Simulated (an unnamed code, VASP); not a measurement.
# Eu: VASP beside the unnamed code

The input INCAR:

```
SYSTEM = Eu
PREC     = Accurate       ! precision mode
ENCUT    = 520            ! plane-wave cutoff, eV
EDIFF    = 1E-7           ! SCF threshold, eV
ISMEAR   = 0              ! smearing method
SIGMA    = 0.05           ! smearing width, eV
LREAL    = .FALSE.        ! projectors in reciprocal space
LASPH    = .TRUE.         ! aspherical terms in the spheres
NELM     = 150            ! most SCF steps
ALGO     = Normal         ! electronic algorithm
ISIF     = 2              ! what is computed and relaxed
LWAVE    = .FALSE.        ! write WAVECAR
LCHARG   = .FALSE.        ! write CHGCAR
ISPIN    = 2              ! spin polarisation
MAGMOM   = 7.7            ! initial moments
LORBIT   = 11             ! projections on sites
LMAXMIX  = 6              ! l up to which the mixer works
GGA      = PE             ! functional
NBANDS   = 18             ! bands
```

The input KPOINTS:

```
regular mesh
0
G
  14 14 14
  0 0 0
```

File POSCAR:

```
Eu
1.0
   -2.1910423041      2.1910423041      2.1910423041
    2.1910423041     -2.1910423041      2.1910423041
    2.1910423041      2.1910423041     -2.1910423041
Eu
1
Direct
    0.0000000000      0.0000000000      0.0000000000
```

Input for the unnamed code:

```yaml
crystal:
  lattice:
    - [-2.1910423041, 2.1910423041, 2.1910423041]
    - [2.1910423041, -2.1910423041, 2.1910423041]
    - [2.1910423041, 2.1910423041, -2.1910423041]
  atoms:
    - { symbol: Eu, position: [0.0, 0.0, 0.0], spin: 7.7 }
basis:
  ecutwfc: 420
  ecutrho_ratio: 4
kpoints:
  mp_grid: { grid: [14, 14, 14] }
hamiltonian:
  xc: pbe
scf:
  occupations: { method: gaussian, width: 0.05 }
output:
  forces: true
  stress: true
  eigenvalues: true
  populations: true
magnetization:
  spin_polarized: true
```

Alike in both runs: task single point; functional PBE; k mesh 14 × 14 × 14; occupations gaussian, width 0.05 eV; collinear spin.

|  | VASP | unnamed code |
| --- | --- | --- |
| version | VASP 6.6.1 | unnamed code |
| potentials or method | VASP PAW PBE potentials, release 64 (Eu) | scalar-relativistic, plane waves, PAW |
| plane-wave cutoff (eV) | 520 | 420 |
| valence electrons in the cell | 17 | 17 |

The unnamed code gave:

| Property | Result |
| --- | --- |
| gap on the k mesh at the Fermi level (eV) | none |
| pressure (GPa) | 0.0 |
| net moment per atom (μB) | 7.23 |
| size of the moment on the site where the two differ most (μB) | 7.00 |

What did VASP give for the same quantities?

gap on the k mesh at the Fermi level (eV): none; pressure (GPa): -0.3; net moment per atom (μB): 7.23; size of the moment on the site where the two differ most (μB): 6.66.

Site moments also hang on the region over which each program counts them. A gap of «none» marks a metal or a gap that the smearing closes. The unnamed code's warnings: given moment on shells.

Spin-orbit coupling is off throughout.

Cost of the runs:

- unnamed code: 7.8 s of wall time on 2 threads of an Intel Xeon Platinum 8488C (Sapphire Rapids), started by `dft run input.yaml --threads 2 --pin off --max-ram 5120MiB --backend cpu --events-out ev --progress --plain --runs-dir out`.

Each time is that of a single run on a host shared with other jobs, which can slow it. A run may also have computed things that aren't shown. The unnamed code was a development build.
